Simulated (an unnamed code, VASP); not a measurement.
One calculation of Cu3N, two programs

INCAR

```
PREC = Accurate
ENCUT = 600
EDIFF = 1E-6
ISMEAR = 1
SIGMA = 0.5
LREAL = False
LASPH = True
NELM = 120
ALGO = Normal
ISIF = 2
LWAVE = False
LCHARG = False
GGA = PE
NBANDS = 27
GGA_COMPAT = False
```

The input KPOINTS:

```
regular mesh
0
Gamma
  4 4 4
```

File POSCAR:

```
Cu3N
1.0
    3.7893700817      0.0000000000      0.0000000000
    0.0000000000      3.7893700817      0.0000000000
    0.0000000000      0.0000000000      3.7893700817
Cu N
3 1
Direct
    0.5000000000      0.0000000000      0.0000000000
    0.0000000000      0.5000000000      0.0000000000
    0.0000000000      0.0000000000      0.5000000000
    0.0000000000      0.0000000000      0.0000000000
```

Input for the unnamed code:

```yaml
crystal:
  lattice:
    - [3.7893700817, 0.0, 0.0]
    - [0.0, 3.7893700817, 0.0]
    - [0.0, 0.0, 3.7893700817]
  atoms:
    - { symbol: Cu, position: [0.5, 0.0, 0.0] }
    - { symbol: Cu, position: [0.0, 0.5, 0.0] }
    - { symbol: Cu, position: [0.0, 0.0, 0.5] }
    - { symbol: "N", position: [0.0, 0.0, 0.0] }
kpoints:
  mp_grid: { grid: [4, 4, 4] }
hamiltonian:
  xc: pbe
scf:
  occupations: { method: cold, width: 0.5 }
  n_extra_bands: 5
output:
  forces: true
  stress: true
  eigenvalues: true
```

Alike in both runs: task single point; functional PBE; k mesh 4 × 4 × 4; no spin polarisation.

|  | VASP | unnamed code |
| --- | --- | --- |
| version | VASP 6.6.1 | unnamed code |
| potentials or method | VASP PAW PBE potentials, release 64 (Cu, N) | plane waves |
| plane-wave cutoff (eV) | 600 | 420 |
| occupations | methfessel-paxton of order 1, width 0.5 eV | cold, width 0.5 eV |
| valence electrons in the cell | 38 | 62 |

|  | VASP | unnamed code | unnamed code less VASP |
| --- | --- | --- | --- |
| pressure (GPa) | 4.9 | 3.8 | -1.11 |

VASP's potentials hold 38 valence electrons a cell and the unnamed code's 62, so a difference there can come from the potentials and not from the codes.

Time and hardware:

|  | unnamed code | VASP |
| --- | --- | --- |
| wall time | 0.61 s | not given |
| run on | 4 threads | 1 core |
| processor | Arm Neoverse V1 | Intel Xeon 8259CL |
| launch command | `dft run input.yaml --threads 4 --pin off --max-ram 3686MiB --backend cpu --events-out ev --progress --plain --runs-dir out` | `mpirun -np 1 vasp_std > vasp.out` |

Each run was timed once on a shared host, so it is rough. A time includes anything else that the run computed. The unnamed code was a development build. These times show the scale of the cost.
